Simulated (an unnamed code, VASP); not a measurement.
**TiAsS3: VASP beside the unnamed code**

INCAR

```
SYSTEM = TiAsS3
PREC = Accurate
ENCUT = 500
EDIFF = 1E-6
ISMEAR = 0
SIGMA = 0.1
LREAL = .False.
LASPH = .True.
NELM = 120
ALGO = Normal
ISIF = 2
LWAVE = .False.
LCHARG = .True.
GGA = PE
LELF = .True.
LVHAR = .True.
NBANDS = 46
GGA_COMPAT = .False.
```

File KPOINTS:

```
regular mesh
0
Gamma
  4 4 2
  0 0 0
```

POSCAR

```
TiAsS3
1.0
    3.5718419210     -5.2390106894     -0.0001029332
    3.5718419210      5.2390106894     -0.0001029332
   -2.7906241430      0.0000000000      6.5554562004
Ti As S
2 2 6
Direct
    0.3475767971      0.6524232029      0.0000000000
    0.6524232029      0.3475767971      0.0000000000
    0.0855311076      0.0855311076      0.1919665026
    0.9144688924      0.9144688924      0.8080334974
    0.4490058977      0.0922689992      0.1931742626
    0.0922689992      0.4490058977      0.1931742626
    0.6707836474      0.6707836474      0.2374524521
    0.5509941023      0.9077310008      0.8068257374
    0.9077310008      0.5509941023      0.8068257374
    0.3292163526      0.3292163526      0.7625475479
```

Input for the unnamed code:

```yaml
crystal:
  lattice:
    - [3.571841921, -5.2390106894, -0.0001029332]
    - [3.571841921, 5.2390106894, -0.0001029332]
    - [-2.790624143, 0.0, 6.5554562004]
  atoms:
    - { symbol: Ti, position: [0.3475767971, 0.6524232029, 0.0] }
    - { symbol: Ti, position: [0.6524232029, 0.3475767971, 0.0] }
    - { symbol: As, position: [0.0855311076, 0.0855311076, 0.1919665026] }
    - { symbol: As, position: [0.9144688924, 0.9144688924, 0.8080334974] }
    - { symbol: S, position: [0.4490058977, 0.0922689992, 0.1931742626] }
    - { symbol: S, position: [0.0922689992, 0.4490058977, 0.1931742626] }
    - { symbol: S, position: [0.6707836474, 0.6707836474, 0.2374524521] }
    - { symbol: S, position: [0.5509941023, 0.9077310008, 0.8068257374] }
    - { symbol: S, position: [0.9077310008, 0.5509941023, 0.8068257374] }
    - { symbol: S, position: [0.3292163526, 0.3292163526, 0.7625475479] }
basis:
  ecutwfc: 420
kpoints:
  mp_grid: { grid: [4, 4, 2] }
hamiltonian:
  xc: pbe
scf:
  occupations: { method: gaussian, width: 0.1 }
  lower_state_search: "off"
output:
  forces: true
  stress: true
  eigenvalues: true
```

Alike in both runs: task single point; functional PBE; k mesh 4 × 4 × 2; occupations gaussian, width 0.1 eV; no spin polarisation.

|  | VASP | unnamed code |
| --- | --- | --- |
| version | VASP 6.6.1 | unnamed code |
| potentials or method | VASP PAW PBE potentials, release 64 (Ti_sv, As, S) | scalar-relativistic, plane waves, PAW |
| plane-wave cutoff (eV) | 500 | 420 |
| valence electrons in the cell | 70 | 90 |

```tsv
	VASP	unnamed code	unnamed code less VASP
gap on the k mesh at the Fermi level (eV)	0.63	0.63	+0.009
least direct gap on the mesh (eV)	0.68	0.69	+0.007
pressure (GPa)	0.0	0.0	-0.01
rms of the force components (eV/Å)	0.009	0.003	-0.0062
```

Atom by atom the forces differ by 0.010 eV/Å (rms over components). With one functional, cell and mesh, what is left measures potentials, basis and numerics. VASP's potentials hold 70 valence electrons a cell and the unnamed code's 90, so a difference there can come from the potentials and not from the codes.

The k mesh is coarse, so the values compare programs but aren't converged.

Time and hardware:

- unnamed code: 14 s of wall time on 1 thread of an AMD EPYC 7R43 (Zen 3), started by `dft run input.yaml --threads 1 --pin off --max-ram 2560MiB --backend cpu --events-out ev --progress --plain --runs-dir out`.

Each time is that of a single run on a shared host, so it is rough. A run may also have computed things that aren't shown. The unnamed code was a development build.
